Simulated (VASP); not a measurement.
**SrTe: single point with PBEsol**

SrTe:

```
Sr Te
1.0
     4.50695    0.00000    0.00000
    -2.25348    3.90313    0.00000
     0.00000    0.00000    4.16430
Sr Te
1 1
Direct
  0.00000 0.00000 0.00000
  0.66667 0.33333 0.50000
```

- Program: VASP 6.6.1
- Task: single point
- Functional: PBEsol
- Potentials or basis: VASP PAW PBE potentials, release 64 (Sr_sv, Te)
- Cutoff: 520 eV
- k mesh: 8 × 8 × 8
- Occupations: gaussian, width 0.05 eV
- Spin: no spin polarisation

* Pressure: 0.1 GPa
* Band gap on the k mesh: 1.70 eV, direct

Levels at points of the mesh, in eV from the valence-band top:
```tsv
k point	band 5	band 6	band 7	band 8	band 9	band 10	band 11	band 12
(0.00, 0.00, 0.00)	-10.18	-0.59	-0.59	0.00	1.70	2.47	5.04	5.04
(0.50, 0.00, 0.00)	-9.60	-2.91	-0.63	-0.35	1.79	4.67	4.87	5.41
(0.00, 0.00, 0.50)	-9.48	-3.32	-0.22	-0.22	3.46	3.46	4.33	4.33
(0.50, 0.00, 0.50)	-9.43	-2.36	-1.98	-1.04	2.12	4.29	5.68	5.73
```

Wall time 17 s on 1 thread of Intel(R) Xeon(R) 6975P-C (Granite Rapids) (shared host), peak memory 0.23 GiB.

Caveat: the PAW data sets were made with another functional, which shifts forces and pressure a little; spin-orbit coupling is left out, which moves the levels of the heavy elements. PBEsol gaps usually lie below the measured ones, often by a third to a half.
